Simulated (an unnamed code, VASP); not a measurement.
**One calculation of NaF, two programs**

The input POSCAR:

```
NaF
1.0
    2.9038278647      0.0000000000      0.0000000000
    0.0000000000      2.9038278647      0.0000000000
    0.0000000000      0.0000000000      2.7934851994
Na F
1 1
Direct
    0.0000000000      0.0000000000      0.0000000000
    0.5000000000      0.5000000000      0.5000000000
```

The input INCAR.step1:

```
  ALGO = Normal
  EDIFF = 1E-5
  ENCUT = 520
  GGA = PE
  ISIF = 2
  ISMEAR = 0
  LASPH = True
  LCHARG = False
  LREAL = False
  LWAVE = True
  NBANDS = 14
  NELM = 60
  PREC = Accurate
  SIGMA = 0.01
```

INCAR.step2

```
  ALGO = Normal
  EDIFF = 1E-6
  ENCUT = 520
  GGA = PE
  HFSCREEN = 0.2079
  ISIF = 2
  ISMEAR = 0
  ISTART = 1
  LASPH = True
  LCHARG = False
  LHFCALC = True
  LREAL = False
  LWAVE = False
  NBANDS = 14
  NELM = 60
  PREC = Accurate
  PRECFOCK = Normal
  SIGMA = 0.01
```

Contents of KPOINTS:

```
k-points
0
Gamma
  6 6 6
```

Input for the unnamed code:

```yaml
crystal:
  lattice:
    - [2.9038278647, 0.0, 0.0]
    - [0.0, 2.9038278647, 0.0]
    - [0.0, 0.0, 2.7934851994]
  atoms:
    - { symbol: Na, position: [0.0, 0.0, 0.0] }
    - { symbol: F, position: [0.5, 0.5, 0.5] }
kpoints:
  mp_grid: { grid: [6, 6, 6] }
  band_path:
    path: [[0.0, 0.0, 0.0], [0.0, 0.5, 0.0], [0.5, 0.5, 0.0], [0.5, 0.5, 0.5]]
    npoints: 1
hamiltonian:
  xc: hse06
scf:
  occupations: { method: fixed }
  n_extra_bands: 4
output:
  forces: true
  stress: true
  eigenvalues: true
```

Change from the starting cell: biaxial xy strain +4.0%.

Alike in both runs: task single point; functional HSE06; k mesh 6 × 6 × 6; no spin polarisation.

```csv
,VASP,unnamed code
version,VASP 6.6.1,unnamed code
potentials or method,"VASP PAW PBE potentials, release 64 (Na_pv, F)","plane waves, PAW"
plane-wave cutoff (eV),520,420
occupations,"gaussian, width 0.01 eV",fixed
valence electrons in the cell,14,16
```

The unnamed code gave:

```
gap on the k mesh at the Fermi level (eV)                     : 7.66
pressure (GPa)                                                : -2.2
traceless stress, the component that is largest in VASP (GPa) : 4.03
```

Task: Which values does VASP return?

Result: gap on the k mesh at the Fermi level (eV): 7.63; pressure (GPa): -2.2; traceless stress, the component that is largest in VASP (GPa): 4.03.

VASP's potentials hold 14 valence electrons a cell and the unnamed code's 16, so a difference there can come from the potentials and not from the codes. The unnamed code's warnings: stress exchange threshold loose, stress scf threshold loose.
